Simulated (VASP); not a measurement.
# Ir (Fm-3m) in VASP: a series of runs

The runs below take Ir through single point, with PBEsol, LDA.

Everything below comes from runs of VASP 6.6.1. Logs are shortened: lines on timing, memory, paths and dates and some standing lists are left out, and cuts for length are marked.

## Step 1: The cell of the first run

It takes space group Fm-3m (No. 225, cubic). The conventional cell has a = 3.830 Å, b = 3.830 Å, c = 3.830 Å, α = 90.00°, β = 90.00°, γ = 90.00°. Ir (site symmetry m-3m) has 12 Ir at 2.71 Å within 3.6 Å.

## Step 2: Single point, PBEsol

File INCAR:

```
PREC     = Accurate       # precision mode
ENCUT    = 520            # plane-wave cutoff, eV
EDIFF    = 1E-6           # SCF threshold, eV
ISMEAR   = 0              # smearing method
SIGMA    = 0.1            # smearing width, eV
LREAL    = F              # projectors in reciprocal space
LASPH    = T              # aspherical terms in the spheres
NELM     = 80             # most SCF steps
ALGO     = Normal         # electronic algorithm
ISIF     = 2              # what is computed and relaxed
LWAVE    = F              # write WAVECAR
LCHARG   = T              # write CHGCAR
GGA      = PS             # functional
LELF     = T              # ELF
LVHAR    = T            
NBANDS   = 10             # bands
```

File KPOINTS:

```
regular mesh
0
Gamma
  15 15 15
```

File POSCAR:

```
Ir
1.0
    2.7083818992      0.0000000000      0.0000000000
   -1.3541909496      2.3455275278      0.0000000000
    1.3541909496      0.7818425093      2.2113845605
Ir
1
Direct
    0.0000000000      0.0000000000      0.0000000000
```

Potentials or basis: VASP PAW PBE potentials, release 64 (Ir).

Run with:

```bash
$ cat potpaw_PBE.64/Ir/POTCAR > POTCAR
$ mpirun -np 1 vasp_std > vasp.out
```

OUTCAR:

```text
PREC = Accurate
   ENCUT = 520
   EDIFF = 1E-6
   ISMEAR = 0
   LREAL = F
   LASPH = T
   NELM = 80
   ISIF = 2
   GGA = PS

 ion  position               nearest neighbor table
   1  0.000  0.000  0.000-

  LATTYP: Found a face centered cubic cell.
 ALAT       =     3.8302304139

  Lattice vectors:

 A1 = (  -2.7083818992,   0.0000000000,   0.0000000000)
 A2 = (  -1.3541909496,   0.7818425093,   2.2113845605)
 A3 = (  -1.3541909496,   2.3455275278,   0.0000000000)

Analysis of symmetry for initial positions (statically):
=====================================================================
 Subroutine PRICEL returns:
 Original cell was already a primitive cell.

 Routine SETGRP: Setting up the symmetry group for a
 face centered cubic supercell.

 Subroutine GETGRP returns: Found 48 space group operations
 (whereof 48 operations were pure point group operations)
 out of a pool of 48 trial point group operations.

The static configuration has the point symmetry O_h .

Analysis of symmetry for dynamics (positions and initial velocities):
=====================================================================
 Subroutine PRICEL returns:
 Original cell was already a primitive cell.

 Routine SETGRP: Setting up the symmetry group for a
 face centered cubic supercell.

 Subroutine GETGRP returns: Found 48 space group operations
 (whereof 48 operations were pure point group operations)
 out of a pool of 48 trial point group operations.

The dynamic configuration has the point symmetry O_h .

 Subroutine INISYM returns: Found 48 space group operations
 (whereof 48 operations are pure point group operations),
 and found     1 'primitive' translations

----------------------------------------------------------------------------------------

                                     Primitive cell

  volume of cell :      14.0480

  direct lattice vectors                    reciprocal lattice vectors
     2.708381899  0.000000000  0.000000000     0.369224148  0.213171661 -0.301470255
    -1.354190950  2.345527528  0.000000000     0.000000000  0.426343323 -0.150735127
     1.354190950  0.781842509  2.211384560     0.000000000  0.000000000  0.452205382

  length of vectors
     2.708381899  2.708381899  2.708381899     0.522161798  0.452205382  0.452205382

  position of ions in fractional coordinates (direct lattice)
     0.000000000  0.000000000  0.000000000

  ion indices of the primitive-cell ions
[... 78 lines left out ...]
   IBRION =     -1    ionic relax: 0-MD 1-quasi-New 2-CG
   NFREE  =      0    steps in history (QN), initial steepest desc. (CG)
   ISIF   =      2    stress and relaxation
   ISYM   =      2    0-nonsym 1-usesym 2-fastsym
   POTIM  = 0.5000    time-step for ionic-motion
   TEBEG  =    0.0;   TEEND  =   0.0 temperature during run
   PSTRESS=    0.0 pullay stress
   NELECT =       9.0000    total number of electrons
   NUPDOWN=      -1.0000    fix difference up-down
   EMIN   =  10.00;   EMAX   =-10.00  energy-range for DOS
   EFERMI =   0.00;   METHOD = LEGACY
   ISMEAR =     0;   SIGMA  =   0.10  broadening in eV -4-tet -1-fermi 0-gaus
   EFERMI_NEDOS =   21; number of points for ismear=-14 and -15
   IALGO  =     38    algorithm
   IMIX   =      4    mixing-type and parameters
     AMIX     =   0.40;   BMIX     =  1.00
     AMIX_MAG =   1.60;   BMIX_MAG =  1.00
  volume/ion in A,a.u.               =      14.05        94.80
  Fermi-wavevector in a.u.,A,eV,Ry     =   1.411294  2.666959 27.099406  1.991750
  Thomas-Fermi vector in A             =   2.533160
   LORBIT       =      0    0 simple, 1 ext, 2 COOP (PROOUT), +10 PAW based schemes
   GGA     = PS    functional components
   LHFCALC =     F    Hartree Fock is set to
   AEXX    =    0.0000 exact exchange contribution
   IVDW    =     0    specifies the selected vdW correction
   LEPSILON=     F    determine dielectric tensor
   LRPA    =     F    only Hartree local field effects (RPA)
 non-spin polarized calculation
 Gauss-broadening in eV      SIGMA  =   0.10
  energy-cutoff  :      520.00
  volume of cell :       14.05
 maximum number of plane-waves:       388
   NGX =  9   NGY =  9   NGZ =  9

 number of electron       9.0000000 magnetization

 Free energy of the ion-electron system (eV)
  ---------------------------------------------------
  ext. energy  EPLUGINS =         0.00000000
  ---------------------------------------------------
  free energy    TOTEN  =        -9.82761478 eV

  energy without entropy =       -9.82245666  energy(sigma->0) =       -9.82503572

 E-fermi :  10.4291     XC(G=0): -14.1433

 val. band max:       10.4252346733   @ k =   0.2667   0.4000   0.0667
 cond. band min:      10.4497439143   @ k =   0.2000   0.4667   0.0667
 fundamental gap:      0.0245092410
 Fermi energy:        10.4291204562

 k-point     1 :       0.0000    0.0000    0.0000
  band No.  band energies     occupation
      1      -0.8982      2.00000
      2       6.4213      2.00000
      3       6.4213      2.00000
      4       6.4213      2.00000
      5       9.1675      2.00000
      6       9.1675      2.00000
      7      24.6738      0.00000
      8      30.2899      0.00000
      9      30.2899      0.00000
     10      30.2899      0.00000
[... 287 lines left out ...]
 k-point    24 :      -0.0667    0.1333   -0.0000
  band No.  band energies     occupation
      1      -0.3759      2.00000
      2       6.1240      2.00000
      3       6.6290      2.00000
      4       6.6847      2.00000
      5       8.8724      2.00000
      6       9.2015      2.00000
      7      25.5615      0.00000
      8      28.3841      0.00000
      9      30.4884      0.00000
     10      31.4590      0.00000

 [... further k-points ...]

------------------------ aborting loop because EDIFF is reached ----------------------------------------

  FORCE on cell =-STRESS in cart. coord.  units (eV):
  Direction    XX          YY          ZZ          XY          YZ          ZX
  --------------------------------------------------------------------------------------
  -------------------------------------------------------------------------------------
  Total        0.0796982      0.0796982      0.0796982      0.0000000      0.0000000     -0.0000000
  in kB        9.0895874      9.0895874      9.0895874      0.0000000      0.0000000     -0.0000000
  external PRESSURE =       9.0895874 kB  Pullay stress =       0.0000000 kB

 VOLUME and BASIS-vectors are now :
 -----------------------------------------------------------------------------
  energy-cutoff  :      520.00
  volume of cell :       14.05
      direct lattice vectors                 reciprocal lattice vectors
     2.708381899  0.000000000  0.000000000     0.369224148  0.213171661 -0.301470255
    -1.354190950  2.345527528  0.000000000     0.000000000  0.426343323 -0.150735127
     1.354190950  0.781842509  2.211384560     0.000000000  0.000000000  0.452205382

 POSITION                                       TOTAL-FORCE (eV/Angst)
 -----------------------------------------------------------------------------------
      0.00000      0.00000      0.00000        -0.000000      0.000000      0.000000
 -----------------------------------------------------------------------------------
    total drift:                               -0.000000      0.000000      0.000000

  FREE ENERGIE OF THE ION-ELECTRON SYSTEM (eV)
  ---------------------------------------------------
  free  energy   TOTEN  =        -9.8276147763 eV

  energy  without entropy=       -9.8224566607  energy(sigma->0) =       -9.82503572
```

stdout:

```text
POSCAR found type information on POSCAR Ir
 POSCAR found :  1 types and       1 ions
 scaLAPACK will be used
 -----------------------------------------------------------------------------
|                                                                             |
|                                                                             |
|     You enforced a specific xc type in the INCAR file but a different       |
|     I HOPE YOU KNOW WHAT YOU ARE DOING!                                     |
|                                                                             |
 -----------------------------------------------------------------------------

 LDA part: xc-table for (Slater+PW92), standard interpolation
 POSCAR, INCAR and KPOINTS ok, starting setup
 FFT: planning ... GRIDC
 FFT: planning ... GRID_SOFT
 FFT: planning ... GRID
 WAVECAR not read
 entering main loop
```

Wall time 11 s (1 thread of Intel Xeon Platinum 8259CL at 2.50GHz (Skylake/Cascade Lake), shared host); peak memory 0.14 GiB.

Results:

```yaml
Free_energy: -9.8276 eV
Pressure: 0.9 GPa
Band_gap_on_the_k_mesh: zero (an odd number of electrons rules out a gap without spin polarisation)
```

Levels at points of the mesh, in eV from the Fermi level:
| k point | band 1 | band 2 | band 3 | band 4 | band 5 | band 6 | band 7 | band 8 | band 9 |
| --- | --- | --- | --- | --- | --- | --- | --- | --- | --- |
| (0.00, 0.00, 0.00) | -11.33 | -4.01 | -4.01 | -4.01 | -1.26 | -1.26 | 14.24 | 19.86 | 19.86 |

Caveat: the PAW data sets were made with another functional, which shifts forces and pressure a little; spin-orbit coupling is left out, which moves the levels of the heavy elements.

## Step 3: Single point, LDA (strained)

File INCAR:

```
SYSTEM = Ir
ALGO = Normal
EDIFF = 1E-6
ENCUT = 500
GGA_COMPAT = .False.
ISIF = 2
ISMEAR = 0
LASPH = .True.
LCHARG = .False.
LREAL = .False.
LWAVE = .False.
NBANDS = 10
NELM = 120
PREC = Accurate
SIGMA = 0.1
```

File KPOINTS:

```
k-points
0
Gamma
  18 18 18
  0 0 0
```

File POSCAR:

```
Ir
1.0
    0.0000000000      1.9202951070      1.9202951070
    1.9202951070      0.0000000000      1.9202951070
    1.9202951070      1.9202951070      0.0000000000
Ir
1
Direct
    0.0000000000      0.0000000000      0.0000000000
```

Potentials or basis: VASP PAW LDA potentials, release 64 (Ir).

Run with:

```bash
$ cat potpaw_LDA.64/Ir/POTCAR > POTCAR
$ mpirun -np 1 vasp_std > vasp.out
```

Run time: 34 s. Hardware: 1 thread of Intel Xeon (Emerald Rapids), shared host; peak memory 0.14 GiB.

It converged, with:

- Free energy: -10.3244 eV
- Pressure: -6.6 GPa
- Band gap on the k mesh: zero (an odd number of electrons rules out a gap without spin polarisation)

Levels at points of the mesh, in eV from the Fermi level:
```tsv
k point	band 1	band 2	band 3	band 4	band 5	band 6	band 7	band 8	band 9
(0.00, 0.00, 0.00)	-11.13	-3.94	-3.94	-3.94	-1.22	-1.22	14.32	19.85	19.85
(0.50, 0.00, 0.00)	-8.14	-4.03	-4.03	-0.74	0.86	0.86	7.22	13.86	19.70
(0.50, 0.50, 0.00)	-7.94	-7.38	0.85	1.43	1.43	1.71	10.47	11.66	11.66
```

Caveat: the cell differs from its parent crystal (strained); the cell stands under tension; spin-orbit coupling is left out, which moves the levels of the heavy elements.

The gap in the log of VASP goes by the Fermi energy; the results here count the filled bands.